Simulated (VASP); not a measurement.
Write the native input for VASP 6.6.1 that does the following.

```
Task                    : single point
Functional              : PBE
Potentials or basis     : VASP PAW PBE potentials, release 64 (Te, P, Bi_d)
Cutoff                  : 400 eV
k mesh                  : 5 × 5 × 3
Occupations             : fermi-dirac, width 0.1 eV
Spin                    : no spin polarisation
Dipole correction       : no
k mesh for the DOS      : 8 × 8 × 5
Occupations for the DOS : tetrahedron
Further INCAR settings  : ALGO = Normal; EDIFF = 1e-06; NBANDS = 20
```

Crystal: BiTeP.

```
CELL_PARAMETERS angstrom
4.08091 0.00057 -0.00027
-2.03996 3.53298 -0.00273
-0.00043 -0.00520 6.42009
ATOMIC_POSITIONS crystal
Te 0.69742 0.27752 0.44250
P 0.37042 0.70268 0.71070
Bi 0.03922 0.01362 0.03908
```

One way to write it, as run:

POSCAR

```
BiTeP
1.0
    4.0809090000      0.0005690000     -0.0002710000
   -2.0399620000      3.5329810000     -0.0027280000
   -0.0004260000     -0.0051990000      6.4200860000
Te P Bi
1 1 1
Direct
    0.6974180000      0.2775230000      0.4424980000
    0.3704230000      0.7026750000      0.7107020000
    0.0392190000      0.0136240000      0.0390810000
```

INCAR.step1

```
  PREC = Accurate
  ENCUT = 400
  EDIFF = 1E-6
  ISMEAR = -1
  SIGMA = 0.1
  LREAL = False
  LASPH = True
  NELM = 120
  ALGO = Normal
  ISIF = 2
  LWAVE = False
  LCHARG = True
  GGA = PE
  NBANDS = 20
  GGA_COMPAT = False
  NEDOS = 2001
  LORBIT = 11
```

KPOINTS.step1

```
Automatic mesh
0
Gamma
  5 5 3
```

INCAR.step2

```
  PREC = Accurate
  ENCUT = 400
  EDIFF = 1E-6
  ISMEAR = -5
  SIGMA = 0.1
  LREAL = False
  LASPH = True
  NELM = 120
  ALGO = Normal
  ISIF = 2
  LWAVE = False
  LCHARG = False
  GGA = PE
  LORBIT = 10
  NBANDS = 20
  NEDOS = 2001
  ICHARG = 11
  GGA_COMPAT = False
```

KPOINTS.step2

```
Automatic mesh
0
Gamma
  8 8 5
```

Potentials or basis: VASP PAW PBE potentials, release 64 (Te, P, Bi_d).

Run with:

```bash
$ cat potpaw_PBE.64/Te/POTCAR potpaw_PBE.64/P/POTCAR potpaw_PBE.64/Bi_d/POTCAR > POTCAR
$ cp INCAR.step1 INCAR
$ cp KPOINTS.step1 KPOINTS
$ mpirun -np 1 vasp_std > vasp.out
$ cp INCAR.step2 INCAR
$ cp KPOINTS.step2 KPOINTS
$ mpirun -np 1 vasp_std > vasp.out
```

It gave:

```yaml
Valence_electrons_inside_the_program's_atomic_spheres: Te 3.24; P 2.35; Bi 12.62
```

It took 2.2 min on 1 thread of Intel Xeon 8481C (shared host), peak memory 0.33 GiB.
